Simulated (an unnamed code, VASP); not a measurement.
**NiO in VASP and in the unnamed code**

The input POSCAR:

```
NiO
1.0
    0.0000000000      2.0859016414      2.0859016414
    2.0859016414      0.0000000000      2.0859016414
    2.0859016414      2.0859016414      0.0000000000
Ni O
1 1
Direct
    0.0000000000      0.0000000000      0.0000000000
    0.5000000000      0.5000000000      0.5000000000
```

File INCAR.step1:

```
PREC     = Accurate       # precision mode
ENCUT    = 770            # plane-wave cutoff, eV
ISMEAR   = -1             # smearing method
SIGMA    = 0.1            # smearing width, eV
LREAL    = False          # projectors in reciprocal space
LASPH    = True           # aspherical terms in the spheres
NELM     = 200            # most SCF steps
ISPIN    = 2              # spin polarisation
MAGMOM   = 1 0            # initial moments
LMAXMIX  = 4              # l up to which the mixer works
LDAU     = True           # DFT+U
LDAUTYPE = 2            
LDAUL    = 2 -1           # shell
LDAUU    = 5 0            # U, eV
LDAUJ    = 0 0          
NBANDS   = 23             # bands
GGA      = PE             # functional
ALGO     = Normal         # electronic algorithm
EDIFF    = 1E-5           # SCF threshold, eV
LWAVE    = True           # write WAVECAR
LCHARG   = False          # write CHGCAR
GGA_COMPAT= False
```

Contents of INCAR.step2:

```
PREC     = Accurate       # precision mode
ENCUT    = 770            # plane-wave cutoff, eV
EDIFF    = 1E-6           # SCF threshold, eV
ISMEAR   = -1             # smearing method
SIGMA    = 0.1            # smearing width, eV
LREAL    = False          # projectors in reciprocal space
LASPH    = True           # aspherical terms in the spheres
NELM     = 200            # most SCF steps
ALGO     = Normal         # electronic algorithm
ISIF     = 2              # what is computed and relaxed
LWAVE    = False          # write WAVECAR
LCHARG   = True           # write CHGCAR
ISPIN    = 2              # spin polarisation
MAGMOM   = 1 0            # initial moments
LORBIT   = 11             # projections on sites
LMAXMIX  = 4              # l up to which the mixer works
LDAU     = True           # DFT+U
LDAUTYPE = 2            
LDAUL    = 2 -1           # shell
LDAUU    = 5 0            # U, eV
LDAUJ    = 0 0          
LDAUPRINT= 1            
METAGGA  = R2SCAN         # meta-GGA
LMIXTAU  = True         
IVDW     = 13             # dispersion correction
VDW_S6   = 1.0          
VDW_S8   = 0.6018749    
VDW_A1   = 0.51559235   
VDW_A2   = 5.77342911   
LELF     = True           # ELF
LVHAR    = True         
NBANDS   = 23             # bands
ISTART   = 1            
GGA_COMPAT= False
```

Contents of KPOINTS:

```
Automatic mesh
0
Gamma
  11 11 11
```

The input input.yaml:

```yaml
crystal:
  lattice:
    - [0.0, 2.0859016414, 2.0859016414]
    - [2.0859016414, 0.0, 2.0859016414]
    - [2.0859016414, 2.0859016414, 0.0]
  atoms:
    - { symbol: Ni, position: [0.0, 0.0, 0.0], spin: 1.0 }
    - { symbol: O, position: [0.5, 0.5, 0.5] }
hamiltonian:
  xc: r2scan
  pseudopotentials: { kind: paw, core: large }
  dispersion: d4
  hubbard: { sites: [{ species: Ni, l: d, u_eff: 5.0 }], double_counting: fll }
magnetization:
  spin_polarized: true
kpoints:
  mp_grid: { grid: [11, 11, 11] }
scf:
  occupations: { method: fermi_dirac, width: 0.1 }
output:
  forces: true
  stress: true
  eigenvalues: true
  write_density: true
  write_potential: true
  elf: true
  volumetric_format: npy
```

Alike in both runs: functional r2SCAN; dispersion D4; k mesh 11 × 11 × 11; occupations fermi-dirac, width 0.1 eV; collinear spin; Hubbard terms Ni d U = 5.0 eV.

```csv
,VASP,unnamed code
version,VASP 6.6.1,unnamed code
potentials or method,"VASP PAW PBE potentials, release 64 (Ni_sv_GW, O)",unnamed-code PAW
plane-wave cutoff (eV),770,500
valence electrons in the cell,24,24
task,single point,electrostatic potential
```

|  | VASP | unnamed code | unnamed code less VASP |
| --- | --- | --- | --- |
| gap on the k mesh at the Fermi level (eV) | 2.96 | 2.89 | -0.072 |
| least direct gap on the mesh (eV) | 4.38 | 3.98 | -0.404 |
| pressure (GPa) | 3.6 | 5.6 | +2.00 |
| net moment per atom (μB) | 1.00 | 1.00 | 0.000 |
| size of the moment on the site where the two differ most (μB) | 1.81 | 1.76 | -0.055 |

VASP's potentials were made for PBE, not for r2SCAN. Site moments also hang on the region over which each program counts them. The programs project onto different local orbitals, so the same U acts differently, and such runs can settle in different states.

Noted on the unnamed code's run: the magnetic or orbital state may not be the lowest; odd divisions of the mesh miss points on the zone boundary, where band edges often lie, so the gap on the mesh can be too wide.

Time and hardware:

|  | VASP | unnamed code |
| --- | --- | --- |
| wall time | not given | 7.6 s |
| run on | 1 core | 1 thread |
| processor | Intel Xeon Platinum 8559C (Emerald Rapids) | AMD EPYC 9B45 (Zen 5) |
| launch command | `mpirun -np 1 vasp_std > vasp.out` | `dft run input.yaml --threads 1 --pin off --max-ram 2560MiB --backend cpu --events-out ev --progress --plain --runs-dir out` |

Each run was timed once on a shared host, so it is rough. A time includes anything else that the run computed. The unnamed code was a development build. These times show the scale of the cost.
